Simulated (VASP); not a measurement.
A run of VASP 6.6.1 is set up as follows.

POSCAR

```
SrO
1.0
    3.1507526206      0.0478875509      0.0478875509
    0.0478875509      3.1507526206      0.0478875509
    0.0478875509      0.0478875509      3.1507526206
Sr O
1 1
Direct
    0.0000000000      0.0000000000      0.0000000000
    0.5000000000      0.5000000000      0.5000000000
```

Contents of INCAR.step1:

```
SYSTEM = SrO
  ALGO = Normal
  EDIFF = 1E-5
  ENCUT = 520
  GGA = PE
  ISIF = 2
  ISMEAR = 0
  LASPH = .True.
  LCHARG = .False.
  LREAL = .False.
  LWAVE = .True.
  NBANDS = 15
  NELM = 100
  PREC = Accurate
  SIGMA = 0.01
```

Contents of INCAR.step2:

```
SYSTEM = SrO
  ALGO = Normal
  EDIFF = 1E-6
  ENCUT = 520
  GGA = PE
  HFSCREEN = 0.2079
  ISIF = 2
  ISMEAR = 0
  ISTART = 1
  LASPH = .True.
  LCHARG = .False.
  LHFCALC = .True.
  LREAL = .False.
  LWAVE = .False.
  NBANDS = 15
  NELM = 100
  PREC = Accurate
  PRECFOCK = Normal
  SIGMA = 0.01
```

The input KPOINTS:

```
k-points
0
Gamma
  6 6 6
  0 0 0
```

Potentials or basis: VASP PAW PBE potentials, release 64 (Sr_sv, O).

The run is started by

```sh
$ cat potpaw_PBE.64/Sr_sv/POTCAR potpaw_PBE.64/O/POTCAR > POTCAR
$ cp INCAR.step1 INCAR
$ mpirun -np 1 vasp_std > vasp.out
$ cp INCAR.step2 INCAR
$ mpirun -np 1 vasp_std > vasp.out
```

Problem. Predict the pressure.

Solution. -3.4 GPa.

Problem. Predict the band gap on the k mesh.

Solution. 4.27 eV (least direct gap 4.36 eV).

Stress tensor (GPa, compression positive):
```
-3.43  0.35  0.35
 0.35 -3.43  0.35
 0.35  0.35 -3.43
```

Caveat: the cell differs from its parent crystal (strain along [111] +4.6%); the cell stands under tension; the structure was generated, so it needn't be the stable form of SrO; the PAW data sets were made with another functional, which shifts forces and pressure a little. A k mesh can miss the band edges.

Timing: the HSE06 single point behind this (2 atoms in its input) needed 28 min of wall time on one MPI rank of Intel Xeon Platinum 8488C (Sapphire Rapids). The host was shared, so the time is rough.
